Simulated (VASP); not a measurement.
# HgS (P3_221) in VASP: further runs

HgS is run at these levels: PBEsol; tasks: single point.

All numbers are computed with VASP 6.6.1; they aren't measurements. Logs are shortened: lines on timing, memory, paths and dates and some standing lists are left out, and cuts for length are marked.

**1. The cell of the first run**

Symmetry: P3_221, No. 154, trigonal system. Conventional cell: a = 4.145 Å, b = 4.145 Å, c = 9.496 Å, α = 90.00°, β = 90.00°, γ = 120.00°. Within 3.1 Å of Hg (site symmetry 2) lie 4 S at 2.37 to 3.09 Å. Within 3.1 Å of S (site symmetry 2) lie 4 Hg at 2.37 to 3.09 Å.

**2. Single point, PBEsol**

The input, INCAR:

```
ALGO = Normal
EDIFF = 1E-6
ENCUT = 550
GGA = PS
GGA_COMPAT = F
ISIF = 2
ISMEAR = 0
LASPH = T
LCHARG = F
LREAL = F
LWAVE = F
NBANDS = 48
NELM = 120
PREC = Accurate
SIGMA = 0.1
```

The input, KPOINTS:

```
k-points
0
Gamma
  6 6 2
```

The input, POSCAR:

```
HgS
1.0
    4.1450000000      0.0000000000      0.0000000000
   -2.0725000000      3.5896752987      0.0000000000
    0.0000000000      0.0000000000      9.4960000000
Hg S
3 3
Direct
    0.7198000000      0.0000000000      0.6666666667
    0.0000000000      0.7198000000      0.3333333333
    0.2802000000      0.2802000000      0.0000000000
    0.4889000000      0.0000000000      0.1666666667
    0.0000000000      0.4889000000      0.8333333333
    0.5111000000      0.5111000000      0.5000000000
```

Potentials or basis: VASP PAW PBE potentials, release 64 (Hg_sv_GW, S).

The run is started by

```console
$ cat potpaw_PBE.64/Hg_sv_GW/POTCAR potpaw_PBE.64/S/POTCAR > POTCAR
$ mpirun -np 1 vasp_std > vasp.out
```

OUTCAR:

```text
EDIFF = 1E-6
   ENCUT = 550
   GGA = PS
   ISIF = 2
   ISMEAR = 0
   LASPH = T
   LREAL = F
   NELM = 120
   PREC = Accurate

 ion  position               nearest neighbor table
   1  0.720  0.000  0.667-   5 2.37   6 2.37
   2  0.000  0.720  0.333-   4 2.37   6 2.37
   3  0.280  0.280  0.000-   5 2.37   4 2.37
   4  0.489  0.000  0.167-   2 2.37   3 2.37
   5  0.000  0.489  0.833-   1 2.37   3 2.37
   6  0.511  0.511  0.500-   2 2.37   1 2.37

  LATTYP: Found a hexagonal cell.
 ALAT       =     4.1450000000
 C/A-ratio  =     2.2909529554

  Lattice vectors:

 A1 = (   4.1450000000,   0.0000000000,   0.0000000000)
 A2 = (  -2.0725000000,   3.5896752987,   0.0000000000)
 A3 = (   0.0000000000,   0.0000000000,   9.4960000000)

Analysis of symmetry for initial positions (statically):
=====================================================================
 Subroutine PRICEL returns:
 Original cell was already a primitive cell.

 Routine SETGRP: Setting up the symmetry group for a
 hexagonal supercell.

 Subroutine GETGRP returns: Found  6 space group operations
 (whereof  2 operations were pure point group operations)
 out of a pool of 24 trial point group operations.

The static configuration has the point symmetry C_2 .
 The point group associated with its full space group is D_3 .

Analysis of symmetry for dynamics (positions and initial velocities):
=====================================================================
 Subroutine PRICEL returns:
 Original cell was already a primitive cell.

 Routine SETGRP: Setting up the symmetry group for a
 hexagonal supercell.

 Subroutine GETGRP returns: Found  6 space group operations
 (whereof  2 operations were pure point group operations)
 out of a pool of 24 trial point group operations.

The dynamic configuration has the point symmetry C_2 .
 The point group associated with its full space group is D_3 .

 Subroutine INISYM returns: Found  6 space group operations
 (whereof  2 operations are pure point group operations),
 and found     1 'primitive' translations

----------------------------------------------------------------------------------------

                                     Primitive cell

  volume of cell :     141.2929

  direct lattice vectors                    reciprocal lattice vectors
     4.145000000  0.000000000  0.000000000     0.241254524  0.139288364  0.000000000
    -2.072500000  3.589675299  0.000000000     0.000000000  0.278576728  0.000000000
     0.000000000  0.000000000  9.496000000     0.000000000  0.000000000  0.105307498

  length of vectors
     4.145000000  4.145000000  9.496000000     0.278576728  0.278576728  0.105307498

  position of ions in fractional coordinates (direct lattice)
     0.719800000  0.000000000  0.666666667
     0.000000000  0.719800000  0.333333333
     0.280200000  0.280200000  0.000000000
     0.488900000  0.000000000  0.166666667
     0.000000000  0.488900000  0.833333333
     0.511100000  0.511100000  0.500000000

  ion indices of the primitive-cell ions
   primitive index   ion index
                 1           1
                 2           2
                 3           3
                 4           4
                 5           5
                 6           6

----------------------------------------------------------------------------------------

 KPOINTS: k-points

Automatic generation of k-mesh.
 Grid dimensions read from file:
 generate k-points for:    6    6    2

 Generating k-lattice:

  Cartesian coordinates                     Fractional coordinates (reciprocal lattice)
     0.040209087  0.023214727  0.000000000     0.166666667 -0.000000000  0.000000000
     0.000000000  0.046429455  0.000000000     0.000000000  0.166666667  0.000000000
     0.000000000  0.000000000  0.052653749     0.000000000  0.000000000  0.500000000

  Length of vectors
     0.046429455  0.046429455  0.052653749

  Shift w.r.t. Gamma in fractional coordinates (k-lattice)
     0.000000000  0.000000000  0.000000000

 Subroutine IBZKPT returns following result:
 ===========================================

 Found     14 irreducible k-points:

 Following reciprocal coordinates:
            Coordinates               Weight
  0.000000  0.000000  0.000000      1.000000
  0.166667  0.000000  0.000000      6.000000
  0.333333  0.000000  0.000000      6.000000
  0.500000  0.000000  0.000000      3.000000
  0.166667  0.166667  0.000000      6.000000
  0.333333  0.166667  0.000000     12.000000
  0.333333  0.333333  0.000000      2.000000
  0.000000  0.000000  0.500000      1.000000
  0.166667  0.000000  0.500000      6.000000
  0.333333  0.000000  0.500000      6.000000
  0.500000  0.000000  0.500000      3.000000
  0.166667  0.166667  0.500000      6.000000
  0.333333  0.166667  0.500000     12.000000
  0.333333  0.333333  0.500000      2.000000
   k-points           NKPTS =     14   k-points in BZ     NKDIM =     14   number of bands    NBANDS=     48
   number of dos      NEDOS =    301   number of ions     NIONS =      6
   total plane-waves  NPLWV =  81920
   dimension x,y,z NGX =    32 NGY =   32 NGZ =   80
   dimension x,y,z NGXF=    64 NGYF=   64 NGZF=  160
   ions per type =               3   3
   NGX,Y,Z   is equivalent  to a cutoff of  12.83, 12.83, 14.01 a.u.
   NGXF,Y,Z  is equivalent  to a cutoff of  25.67, 25.67, 28.01 a.u.
 SYSTEM =  unknown system
   PREC   = accura    normal or accurate (medium, high low for compatibility)
   ISTART =      0    job   : 0-new  1-cont  2-samecut
   ICHARG =      2    charge: 1-file 2-atom 10-const
   ISPIN  =      1    spin polarized calculation?
   LNONCOLLINEAR =      F non collinear calculations
   LSORBIT =      F    spin-orbit coupling
   LASPH  =      T    aspherical Exc in radial PAW
   ENCUT  =  550.0 eV  40.42 Ry    6.36 a.u.   7.93  7.93 18.16*2*pi/ulx,y,z
   NELM   =    120;   NELMIN=  2; NELMDL= -5     # of ELM steps
   EDIFF  = 0.1E-05   stopping-criterion for ELM
   LREAL  =      F    real-space projection
   EDIFFG = 0.1E-04   stopping-criterion for IOM
   NSW    =      0    number of steps for IOM
   IBRION =     -1    ionic relax: 0-MD 1-quasi-New 2-CG
   NFREE  =      0    steps in history (QN), initial steepest desc. (CG)
   ISIF   =      2    stress and relaxation
   ISYM   =      2    0-nonsym 1-usesym 2-fastsym
   POTIM  = 0.5000    time-step for ionic-motion
   TEBEG  =    0.0;   TEEND  =   0.0 temperature during run
   PSTRESS=    0.0 pullay stress
   NELECT =      78.0000    total number of electrons
   NUPDOWN=      -1.0000    fix difference up-down
   EMIN   =  10.00;   EMAX   =-10.00  energy-range for DOS
   EFERMI =   0.00;   METHOD = LEGACY
   ISMEAR =     0;   SIGMA  =   0.10  broadening in eV -4-tet -1-fermi 0-gaus
   EFERMI_NEDOS =   21; number of points for ismear=-14 and -15
   IALGO  =     38    algorithm
   IMIX   =      4    mixing-type and parameters
     AMIX     =   0.40;   BMIX     =  1.00
     AMIX_MAG =   1.60;   BMIX_MAG =  1.00
  volume/ion in A,a.u.               =      23.55       158.92
  Fermi-wavevector in a.u.,A,eV,Ry     =   1.342970  2.537845 24.539029  1.803568
  Thomas-Fermi vector in A             =   2.471081
   LORBIT       =      0    0 simple, 1 ext, 2 COOP (PROOUT), +10 PAW based schemes
   GGA     = PS    functional components
   LHFCALC =     F    Hartree Fock is set to
   AEXX    =    0.0000 exact exchange contribution
   IVDW    =     0    specifies the selected vdW correction
   LEPSILON=     F    determine dielectric tensor
   LRPA    =     F    only Hartree local field effects (RPA)
 non-spin polarized calculation
 Gauss-broadening in eV      SIGMA  =   0.10
  energy-cutoff  :      550.00
  volume of cell :      141.29
 maximum number of plane-waves:      4170
 NGX is ok and might be reduce to    32
   NGX = 15   NGY = 15   NGZ = 37

 number of electron      77.9999989 magnetization

 Free energy of the ion-electron system (eV)
  ---------------------------------------------------
  ext. energy  EPLUGINS =         0.00000000
  ---------------------------------------------------
  free energy    TOTEN  =       -15.93636531 eV

  energy without entropy =      -15.93636531  energy(sigma->0) =      -15.93636531

 E-fermi :   4.6050     XC(G=0): -10.2272

 val. band max:        3.8261281876   @ k =   0.0000   0.0000   0.0000
 cond. band min:       5.2279655240   @ k =   0.0000   0.0000   0.0000
 fundamental gap:      1.4018373364
 Fermi energy:         4.6050214270

 k-point     1 :       0.0000    0.0000    0.0000
  band No.  band energies     occupation
      1    -110.5700      2.00000
      2    -110.5700      2.00000
      3    -110.5700      2.00000
      4     -59.0103      2.00000
      5     -59.0103      2.00000
      6     -59.0090      2.00000
[... 40 lines left out ...]
     47      10.4011      0.00000
     48      11.3529      0.00000

 k-point     2 :       0.1667    0.0000    0.0000
  band No.  band energies     occupation
      1    -110.5700      2.00000
      2    -110.5700      2.00000
      3    -110.5700      2.00000
      4     -59.0103      2.00000
      5     -59.0103      2.00000
      6     -59.0090      2.00000
[... 40 lines left out ...]
     47      10.4170      0.00000
     48      10.8946      0.00000

 k-point     3 :       0.3333    0.0000    0.0000
  band No.  band energies     occupation
      1    -110.5700      2.00000
      2    -110.5700      2.00000
      3    -110.5700      2.00000
      4     -59.0105      2.00000
      5     -59.0104      2.00000
      6     -59.0091      2.00000
[... 40 lines left out ...]
     47      10.4798      0.00000
     48      11.0282      0.00000

 k-point     4 :       0.5000    0.0000    0.0000
  band No.  band energies     occupation
      1    -110.5700      2.00000
      2    -110.5700      2.00000
      3    -110.5700      2.00000
      4     -59.0105      2.00000
      5     -59.0104      2.00000
      6     -59.0092      2.00000
[... 448 lines left out ...]
     47      10.7756      0.00000
     48      11.1049      0.00000

 k-point    13 :       0.3333    0.1667    0.5000
  band No.  band energies     occupation
      1    -110.5700      2.00000
      2    -110.5700      2.00000
      3    -110.5700      2.00000
      4     -59.0109      2.00000
      5     -59.0096      2.00000
      6     -59.0096      2.00000
[... 40 lines left out ...]
     47      10.4978      0.00000
     48      11.1412      0.00000

 k-point    14 :       0.3333    0.3333    0.5000
  band No.  band energies     occupation
      1    -110.5700      2.00000
      2    -110.5700      2.00000
      3    -110.5700      2.00000
      4     -59.0109      2.00000
      5     -59.0096      2.00000
      6     -59.0096      2.00000
[... 40 lines left out ...]
     47      10.8447      0.00000
     48      10.8447      0.00000

------------------------ aborting loop because EDIFF is reached ----------------------------------------

  FORCE on cell =-STRESS in cart. coord.  units (eV):
  Direction    XX          YY          ZZ          XY          YZ          ZX
  --------------------------------------------------------------------------------------
  -------------------------------------------------------------------------------------
  Total        0.2849970      0.2849970      0.1752388      0.0000000      0.0000000      0.0000000
  in kB        3.2316954      3.2316954      1.9871035      0.0000000      0.0000000      0.0000000
  external PRESSURE =       2.8168314 kB  Pullay stress =       0.0000000 kB

 VOLUME and BASIS-vectors are now :
 -----------------------------------------------------------------------------
  energy-cutoff  :      550.00
  volume of cell :      141.29
      direct lattice vectors                 reciprocal lattice vectors
     4.145000000  0.000000000  0.000000000     0.241254524  0.139288364  0.000000000
    -2.072500000  3.589675299  0.000000000     0.000000000  0.278576728  0.000000000
     0.000000000  0.000000000  9.496000000     0.000000000  0.000000000  0.105307498

 POSITION                                       TOTAL-FORCE (eV/Angst)
 -----------------------------------------------------------------------------------
      2.98357      0.00000      6.33067         0.024480      0.000000      0.000000
     -1.49179      2.58385      3.16533        -0.012240      0.021200     -0.000000
      0.58071      1.00583      0.00000        -0.012240     -0.021200      0.000000
      2.02649      0.00000      1.58267         0.151671     -0.000000      0.000000
     -1.01325      1.75499      7.91333        -0.075835      0.131351     -0.000000
      1.05925      1.83468      4.74800        -0.075835     -0.131351      0.000000
 -----------------------------------------------------------------------------------
    total drift:                                0.000011      0.000019      0.000000

  FREE ENERGIE OF THE ION-ELECTRON SYSTEM (eV)
  ---------------------------------------------------
  free  energy   TOTEN  =       -15.9363653150 eV

  energy  without entropy=      -15.9363653150  energy(sigma->0) =      -15.93636531
```

Run time: 91 s. Hardware: 1 thread of Intel Xeon Platinum 8375C at 2.90GHz (Ice Lake), shared host; peak memory 0.32 GiB.

What came out:

```
Free energy            : -15.9364 eV
Pressure               : 0.3 GPa
Largest force          : 0.152 eV/Å
Band gap on the k mesh : 1.40 eV
```

Forces on the atoms (eV/Å):
```
Hg   0.024  0.000  0.000
Hg  -0.012  0.021  0.000
Hg  -0.012 -0.021  0.000
S    0.152  0.000  0.000
S   -0.076  0.131  0.000
S   -0.076 -0.131  0.000
```

Stress tensor (GPa, compression positive):
```
0.32 0.00 0.00
0.00 0.32 0.00
0.00 0.00 0.20
```

Levels at points of the mesh, in eV from the valence-band top:
```tsv
k point	band 35	band 36	band 37	band 38	band 39	band 40	band 41	band 42	band 43	band 44
(0.00, 0.00, 0.00)	-1.42	-1.42	-0.32	0.00	0.00	1.40	3.28	3.28	4.86	4.86
(0.50, 0.00, 0.00)	-2.54	-2.03	-1.09	-0.73	-0.65	1.71	2.96	3.00	3.33	5.49
(0.00, 0.00, 0.50)	-1.30	-1.30	-0.07	0.00	0.00	2.31	2.31	2.89	4.80	5.85
(0.50, 0.00, 0.50)	-2.13	-1.82	-1.75	-0.73	-0.67	2.01	2.68	3.06	4.01	5.03
```

Caveat: the PAW data sets were made with another functional, which shifts forces and pressure a little; spin-orbit coupling is left out, which moves the levels of the heavy elements. A k mesh can miss the band edges.

**3. Single point, PBEsol**

This run uses another cell than the first one, of 23.26 Å³/atom.

The input, INCAR:

```
SYSTEM = HgS
PREC = Accurate
ENCUT = 550
EDIFF = 1E-6
ISMEAR = 0
SIGMA = 0.02
LREAL = .FALSE.
LASPH = .TRUE.
NELM = 120
ALGO = Normal
ISIF = 2
LWAVE = .FALSE.
LCHARG = .TRUE.
GGA = PS
LELF = .TRUE.
LVHAR = .TRUE.
NBANDS = 48
GGA_COMPAT = .FALSE.
```

The input, KPOINTS:

```
regular mesh
0
G
  9 9 4
  0 0 0
```

The input, POSCAR:

```
HgS
1.0
    4.1388796855      0.0000000000      0.0000000000
   -2.0694398427      3.5843749508      0.0000000000
    0.0000000000      0.0000000000      9.4077534917
Hg S
3 3
Direct
    0.7101272100      0.0000000000      0.6666666667
    0.0000000000      0.7101272100      0.3333333333
    0.2898727900      0.2898727900      0.0000000000
    0.4998003438      0.0000000000      0.1666666667
    0.0000000000      0.4998003438      0.8333333333
    0.5001996562      0.5001996562      0.5000000000
```

Potentials or basis: VASP PAW PBE potentials, release 64 (Hg_sv_GW, S).

The run is started by

```console
$ cat potpaw_PBE.64/Hg_sv_GW/POTCAR potpaw_PBE.64/S/POTCAR > POTCAR
$ mpirun -np 1 vasp_std > vasp.out
```

It took 3.6 min on 1 thread of Intel Xeon Platinum 8488C (Sapphire Rapids), shared host; peak memory 0.43 GiB.

It converged, with:

* Free energy: -15.9460 eV
* Pressure: -0.2 GPa
* Largest force: 0.013 eV/Å
* Band gap on the k mesh: 1.25 eV (least direct gap 1.28 eV)

Forces on the atoms (eV/Å):
```
Hg   0.007  0.000  0.000
Hg  -0.004  0.006  0.000
Hg  -0.004 -0.006  0.000
S   -0.013  0.000  0.000
S    0.006 -0.011  0.000
S    0.006  0.011  0.000
```

Levels at points of the mesh, in eV from the valence-band top:
| k point | band 37 | band 38 | band 39 | band 40 | band 41 | band 42 |
| --- | --- | --- | --- | --- | --- | --- |
| (0.00, 0.00, 0.00) | -0.37 | -0.03 | -0.03 | 1.25 | 3.16 | 3.16 |
| (0.00, 0.00, 0.50) | -0.09 | -0.03 | -0.03 | 2.16 | 2.16 | 2.83 |

Caveat: the PAW data sets were made with another functional, which shifts forces and pressure a little; spin-orbit coupling is left out, which moves the levels of the heavy elements.
